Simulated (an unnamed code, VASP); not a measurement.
# One calculation of Ag, two programs

```xyz
1
Lattice="0.0000 2.0431 2.0431 2.1044 0.0000 2.0431 2.1044 2.0431 0.0000" Properties=species:S:1:pos:R:3 pbc="T T T"
Ag    0.0000    0.0000    0.0000
```

Change from the starting cell: strain +0.0300 x Voigt [1, 0, 0, 0, 0, 0], atoms carried along.

Alike in both runs: task single point; functional r2SCAN; k mesh 20 × 20 × 20; occupations gaussian, width 0.15 eV; no spin polarisation.

|  | VASP | unnamed code |
| --- | --- | --- |
| version | VASP 6.6.1 | unnamed code |
| potentials or method | VASP PAW PBE potentials, release 64 (Ag) | scalar-relativistic, plane waves, PAW |
| plane-wave cutoff (eV) | 520 | 500 |
| valence electrons in the cell | 11 | 19 |

The unnamed code gave:

| Quantity | Value |
| --- | --- |
| gap on the k mesh at the Fermi level (eV) | none |
| pressure (GPa) | -1.6 |
| traceless stress, the component that is largest in VASP (GPa) | -0.76 |

Problem. Which values does VASP return?

Solution. gap on the k mesh at the Fermi level (eV): none; pressure (GPa): -1.5; traceless stress, the component that is largest in VASP (GPa): -0.77.

VASP's potentials were made for PBE, not for r2SCAN. A gap of «none» marks a metal or a gap that the smearing closes. The functional is the same, so the differences come from potentials, cutoffs and numerics. VASP's potentials hold 11 valence electrons a cell and the unnamed code's 19, so a difference there can come from the potentials and not from the codes.

Time and hardware:

- unnamed code: 17 s of wall time on 1 thread of an AMD EPYC 7R43 (Zen 3), started by `dft run input.yaml --threads 1 --pin off --max-ram 2560MiB --backend cpu --events-out ev --progress --plain --runs-dir out`.

Each time is that of a single run on a shared host, so it is rough. A time includes anything else that the run computed. The unnamed code was a development build. These times show the scale of the cost.
